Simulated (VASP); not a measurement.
# NiSb (R-3m) in VASP: single point with PBE+U

Aim: the single point of NiSb with PBE+U.

Program: VASP 6.6.1. These are calculated values, not measurements. Logs are shortened: lines on timing, memory, paths and dates and some standing lists are left out, and cuts for length are marked.

### Step 1. The cell of the first run

Symmetry: R-3m, No. 166, trigonal system. The conventional cell has a = 3.794 Å, b = 3.794 Å, c = 8.748 Å, α = 90.00°, β = 90.00°, γ = 120.00°. Within 3.5 Å of Ni (site symmetry -3m) lie 6 Sb at 2.63 Å. Within 3.5 Å of Sb (site symmetry -3m) lie 6 Ni at 2.63 Å.

### Step 2. Single point, PBE+U, collinear spin, ferromagnetic start

INCAR

```
PREC = Accurate
ENCUT = 600
EDIFF = 1E-6
ISMEAR = -1
SIGMA = 0.0251
LREAL = False
LASPH = True
NELM = 200
ALGO = Normal
ISIF = 2
LWAVE = False
LCHARG = False
ISPIN = 2
MAGMOM = 3 3 0 0
LORBIT = 11
LMAXMIX = 4
LDAU = True
LDAUTYPE = 2
LDAUL = 2 -1
LDAUU = 1.99 0
LDAUJ = 0 0
LDAUPRINT = 1
GGA = PE
NBANDS = 27
GGA_COMPAT = False
```

KPOINTS

```
Automatic mesh
0
Gamma
  6 6 6
```

POSCAR

```
NiSb
1.0
    5.1556953200      2.4726458224      2.4726458224
    2.4726458224      5.1556953200      2.4726458224
    2.4726458224      2.4726458224      5.1556953200
Ni Sb
2 2
Direct
    0.0000000000      0.0000000000      0.0000000000
    0.5000000000      0.5000000000      0.5000000000
    0.2500000000      0.2500000000      0.2500000000
    0.7500000000      0.7500000000      0.7500000000
```

Potentials or basis: VASP PAW PBE potentials, release 64 (Ni, Sb).

Run with:

```sh
$ cat potpaw_PBE.64/Ni/POTCAR potpaw_PBE.64/Sb/POTCAR > POTCAR
$ mpirun -np 1 vasp_std > vasp.out
```

OUTCAR:

```text
PREC = Accurate
   ENCUT = 600
   EDIFF = 1E-6
   ISMEAR = -1
   LREAL = False
   LASPH = True
   NELM = 200
   ISIF = 2
   ISPIN = 2
   LORBIT = 11
   GGA = PE

 ion  position               nearest neighbor table
   1  0.000  0.000  0.000-   4 2.63   4 2.63   4 2.63   3 2.63   3 2.63   3 2.63
   2  0.500  0.500  0.500-   3 2.63   3 2.63   3 2.63   4 2.63   4 2.63   4 2.63
   3  0.250  0.250  0.250-   1 2.63   1 2.63   1 2.63   2 2.63   2 2.63   2 2.63   4 3.65   4 3.65
                             4 3.65   4 3.65   4 3.65   4 3.65
   4  0.750  0.750  0.750-   2 2.63   2 2.63   2 2.63   1 2.63   1 2.63   1 2.63   3 3.65   3 3.65
                             3 3.65   3 3.65   3 3.65   3 3.65

  LATTYP: Found a trigonal (rhomboedric) cell.
 ALAT       =     6.2296989461
 COS(alpha) =     0.8145088259

  Lattice vectors:

 A1 = (   5.1556953200,   2.4726458224,   2.4726458224)
 A2 = (   2.4726458224,   5.1556953200,   2.4726458224)
 A3 = (   2.4726458224,   2.4726458224,   5.1556953200)

Analysis of symmetry for initial positions (statically):
=====================================================================
 Subroutine PRICEL returns following result:

  LATTYP: Found a trigonal (rhomboedric) cell.
 ALAT       =     3.6471447110
 COS(alpha) =     0.4588079873
[... 12 lines left out ...]
 Subroutine GETGRP returns: Found 12 space group operations
 (whereof 12 operations were pure point group operations)
 out of a pool of 12 trial point group operations.

The static configuration has the point symmetry D_3d.

Analysis of symmetry for dynamics (positions and initial velocities):
=====================================================================
 Subroutine PRICEL returns following result:

  LATTYP: Found a trigonal (rhomboedric) cell.
 ALAT       =     3.6471447110
 COS(alpha) =     0.4588079873
[... 12 lines left out ...]
 Subroutine GETGRP returns: Found 12 space group operations
 (whereof 12 operations were pure point group operations)
 out of a pool of 12 trial point group operations.

The dynamic configuration has the point symmetry D_3d.

Analysis of structural, dynamic, and magnetic symmetry:
=====================================================================
 Subroutine PRICEL returns following result:

  LATTYP: Found a trigonal (rhomboedric) cell.
 ALAT       =     3.6471447110
 COS(alpha) =     0.4588079873
[... 12 lines left out ...]
 Subroutine GETGRP returns: Found 12 space group operations
 (whereof 12 operations were pure point group operations)
 out of a pool of 12 trial point group operations.

The overall configuration has the point symmetry D_3d.

 Subroutine INISYM returns: Found 12 space group operations
 (whereof 12 operations are pure point group operations),
 and found     2 'primitive' translations

----------------------------------------------------------------------------------------

                                     Primitive cell

  volume of cell :      36.3573

  direct lattice vectors                    reciprocal lattice vectors
     2.577847660  2.577847660 -0.105201838     0.190236895  0.190236895 -0.182473337
    -0.105201838  2.577847660  2.577847660    -0.182473337  0.190236895  0.190236895
     2.577847660 -0.105201838  2.577847660     0.190236895 -0.182473337  0.190236895

  length of vectors
     3.647144711  3.647144711  3.647144711     0.325079484  0.325079484  0.325079484

  position of ions in fractional coordinates (direct lattice)
[... 145 lines left out ...]
  o =  0.7863  v =  0.0000  0.0000  0.0000  0.0000  0.0000 -0.0018 -0.0166 -0.0906  0.0184 -0.9956      0.0000  0.0000  0.0000  0.0000  0.0000  0.0000  0.0000  0.0000  0.0000  0.0000
  o =  0.7863  v =  0.0000  0.0000  0.0000  0.0000  0.0000  0.0202 -0.0117  0.9956 -0.0085 -0.0906      0.0000  0.0000  0.0000  0.0000  0.0000  0.0000  0.0000  0.0000  0.0000  0.0000
  o =  0.7864  v =  0.0203 -0.0096  0.9991 -0.0107  0.0332  0.0000  0.0000  0.0000  0.0000  0.0000      0.0000  0.0000  0.0000  0.0000  0.0000  0.0000  0.0000  0.0000  0.0000  0.0000
  o =  0.7864  v =  0.0007 -0.0179  0.0332  0.0173 -0.9991  0.0000  0.0000  0.0000  0.0000  0.0000      0.0000  0.0000  0.0000  0.0000  0.0000  0.0000  0.0000  0.0000  0.0000  0.0000
  o =  0.9069  v =  0.0000  0.0000  0.0000  0.0000  0.0000  0.4026 -0.8162 -0.0123  0.4136  0.0216      0.0000  0.0000  0.0000  0.0000  0.0000  0.0000  0.0000  0.0000  0.0000  0.0000
  o =  0.9069  v =  0.0000  0.0000  0.0000  0.0000  0.0000  0.7100 -0.0063 -0.0216 -0.7037 -0.0123      0.0000  0.0000  0.0000  0.0000  0.0000  0.0000  0.0000  0.0000  0.0000  0.0000
  o =  0.9069  v =  0.4289 -0.8159 -0.0131  0.3870  0.0212  0.0000  0.0000  0.0000  0.0000  0.0000      0.0000  0.0000  0.0000  0.0000  0.0000  0.0000  0.0000  0.0000  0.0000  0.0000
  o =  0.9069  v =  0.6945  0.0242 -0.0212 -0.7187 -0.0131  0.0000  0.0000  0.0000  0.0000  0.0000      0.0000  0.0000  0.0000  0.0000  0.0000  0.0000  0.0000  0.0000  0.0000  0.0000
  o =  0.9069  v =  0.0000  0.0000  0.0000  0.0000  0.0000  0.5774  0.5774 -0.0000  0.5774  0.0000      0.0000  0.0000  0.0000  0.0000  0.0000  0.0000  0.0000  0.0000  0.0000  0.0000
  o =  0.9069  v =  0.5774  0.5774 -0.0000  0.5774  0.0000  0.0000  0.0000  0.0000  0.0000  0.0000      0.0000  0.0000  0.0000  0.0000  0.0000  0.0000  0.0000  0.0000  0.0000  0.0000

atom =   2  type =  1  l = 2

 onsite density matrix

spin component  1

  0.9068  0.0000 -0.0024  0.0000  0.0000
  0.0000  0.9068  0.0012  0.0000 -0.0021
 -0.0024  0.0012  0.7864  0.0012 -0.0000
  0.0000  0.0000  0.0012  0.9068  0.0021
  0.0000 -0.0021 -0.0000  0.0021  0.7864

spin component  2

  0.9068  0.0000 -0.0024  0.0000  0.0000
  0.0000  0.9068  0.0012  0.0000 -0.0021
 -0.0024  0.0012  0.7864  0.0012 -0.0000
  0.0000  0.0000  0.0012  0.9068  0.0021
  0.0000 -0.0021 -0.0000  0.0021  0.7864

 occupancies and eigenvectors

  o =  0.7863  v =  0.0000  0.0000  0.0000  0.0000  0.0000 -0.0002 -0.0175 -0.0100  0.0177 -0.9996      0.0000  0.0000  0.0000  0.0000  0.0000  0.0000  0.0000  0.0000  0.0000  0.0000
  o =  0.7863  v =  0.0000  0.0000  0.0000  0.0000  0.0000  0.0203 -0.0103  0.9996 -0.0100 -0.0100      0.0000  0.0000  0.0000  0.0000  0.0000  0.0000  0.0000  0.0000  0.0000  0.0000
  o =  0.7864  v = -0.0005 -0.0173 -0.0255  0.0179 -0.9994  0.0000  0.0000  0.0000  0.0000  0.0000      0.0000  0.0000  0.0000  0.0000  0.0000  0.0000  0.0000  0.0000  0.0000  0.0000
  o =  0.7864  v =  0.0203 -0.0106  0.9994 -0.0097 -0.0255  0.0000  0.0000  0.0000  0.0000  0.0000      0.0000  0.0000  0.0000  0.0000  0.0000  0.0000  0.0000  0.0000  0.0000  0.0000
  o =  0.9069  v =  0.0000  0.0000  0.0000  0.0000  0.0000 -0.3610 -0.4535  0.0110  0.8145  0.0223      0.0000  0.0000  0.0000  0.0000  0.0000  0.0000  0.0000  0.0000  0.0000  0.0000
  o =  0.9069  v =  0.0000  0.0000  0.0000  0.0000  0.0000  0.7321 -0.6786 -0.0223 -0.0535  0.0110      0.0000  0.0000  0.0000  0.0000  0.0000  0.0000  0.0000  0.0000  0.0000  0.0000
  o =  0.9069  v = -0.7457  0.0854  0.0227  0.6603  0.0101  0.0000  0.0000  0.0000  0.0000  0.0000      0.0000  0.0000  0.0000  0.0000  0.0000  0.0000  0.0000  0.0000  0.0000  0.0000
  o =  0.9069  v = -0.3319  0.8118  0.0101 -0.4798 -0.0227  0.0000  0.0000  0.0000  0.0000  0.0000      0.0000  0.0000  0.0000  0.0000  0.0000  0.0000  0.0000  0.0000  0.0000  0.0000
  o =  0.9069  v =  0.0000  0.0000  0.0000  0.0000  0.0000  0.5774  0.5774  0.0000  0.5774 -0.0000      0.0000  0.0000  0.0000  0.0000  0.0000  0.0000  0.0000  0.0000  0.0000  0.0000
  o =  0.9069  v =  0.5774  0.5774  0.0000  0.5774 -0.0000  0.0000  0.0000  0.0000  0.0000  0.0000      0.0000  0.0000  0.0000  0.0000  0.0000  0.0000  0.0000  0.0000  0.0000  0.0000

 number of electron      29.9999992 magnetization       0.0004041

 Free energy of the ion-electron system (eV)
  ---------------------------------------------------
  ext. energy  EPLUGINS =         0.00000000
  ---------------------------------------------------
  free energy    TOTEN  =       -16.80757975 eV

  energy without entropy =      -16.80329417  energy(sigma->0) =      -16.80543696

 E-fermi :   8.8107     XC(G=0): -11.2388

 val. band max:        8.8037591520   @ k =  -0.3333   0.3333   0.1667
 cond. band min:       8.9026921821   @ k =  -0.3333   0.3333   0.0000
 fundamental gap:      0.0989330301
 Fermi energy:         8.8106952942

 spin component 1

 k-point     1 :       0.0000    0.0000    0.0000
  band No.  band energies     occupation
      1      -3.3064      1.00000
      2      -0.1692      1.00000
      3       2.7271      1.00000
      4       5.8102      1.00000
      5       5.8102      1.00000
      6       6.7553      1.00000
[... 1433 lines left out ...]
     26      20.3731      0.00000
     27      21.5023      0.00000

 [... further k-points ...]

------------------------ aborting loop because EDIFF is reached ----------------------------------------

  FORCE on cell =-STRESS in cart. coord.  units (eV):
  Direction    XX          YY          ZZ          XY          YZ          ZX
  --------------------------------------------------------------------------------------
  -------------------------------------------------------------------------------------
  Total       -0.4840112     -0.4840112     -0.4840112      0.0167210      0.0167210      0.0167210
  in kB      -10.6646065    -10.6646065    -10.6646065      0.3684271      0.3684271      0.3684271
  external PRESSURE =     -10.6646065 kB  Pullay stress =       0.0000000 kB

 VOLUME and BASIS-vectors are now :
 -----------------------------------------------------------------------------
  energy-cutoff  :      600.00
  volume of cell :       72.71
      direct lattice vectors                 reciprocal lattice vectors
     5.155695320  2.472645822  2.472645822     0.281473563 -0.091236668 -0.091236668
     2.472645822  5.155695320  2.472645822    -0.091236668  0.281473563 -0.091236668
     2.472645822  2.472645822  5.155695320    -0.091236668 -0.091236668  0.281473563

 POSITION                                       TOTAL-FORCE (eV/Angst)
 -----------------------------------------------------------------------------------
      0.00000      0.00000      0.00000        -0.000000     -0.000000     -0.000000
      5.05049      5.05049      5.05049        -0.000000     -0.000000     -0.000000
      2.52525      2.52525      2.52525         0.000000      0.000000     -0.000000
      7.57574      7.57574      7.57574        -0.000000      0.000000      0.000000
 -----------------------------------------------------------------------------------
    total drift:                               -0.000000     -0.000000     -0.000000

  FREE ENERGIE OF THE ION-ELECTRON SYSTEM (eV)
  ---------------------------------------------------
  free  energy   TOTEN  =       -16.8075797523 eV

  energy  without entropy=      -16.8032941748  energy(sigma->0) =      -16.80543696

 total charge

# of ion       s       p       d       tot
------------------------------------------
    1        0.455   0.347   8.558   9.360
    2        0.455   0.347   8.558   9.360
    3        1.154   1.190   0.061   2.405
    4        1.154   1.190   0.061   2.405
--------------------------------------------------
tot          3.217   3.075  17.238  23.529

 magnetization (x)

# of ion       s       p       d       tot
------------------------------------------
    1        0.000   0.000   0.000   0.000
    2        0.000   0.000   0.000   0.000
    3       -0.000  -0.000  -0.000  -0.000
    4       -0.000  -0.000  -0.000  -0.000
--------------------------------------------------
tot          0.000  -0.000   0.000   0.000
```

It took 8.3 min on 1 thread of Intel Xeon 8259CL, shared host; peak memory 0.5 GiB.

What came out:

```yaml
Free_energy: -16.8076 eV
Pressure: -1.1 GPa
Band_gap_on_the_k_mesh: zero (filled and empty bands overlap)
Net_moment: 0.00 μB per cell
Valence_electrons_inside_the_program's_atomic_spheres: Ni 9.36; Sb 2.40
```

Eigenvalues of the final occupation matrices:
```
    site  spin  trace               eigenvalues
site 1 d     1   4.29  0.79 0.79 0.91 0.91 0.91
site 1 d     2   4.29  0.79 0.79 0.91 0.91 0.91
site 2 d     1   4.29  0.79 0.79 0.91 0.91 0.91
site 2 d     2   4.29  0.79 0.79 0.91 0.91 0.91
```

Caveat: the moments typed at the start vanished in this run; spin-orbit coupling is left out, which moves the levels of the heavy elements; the U is typed as a test and isn't derived for this compound.

The gap in the log of VASP goes by the Fermi energy; the results here count the filled bands.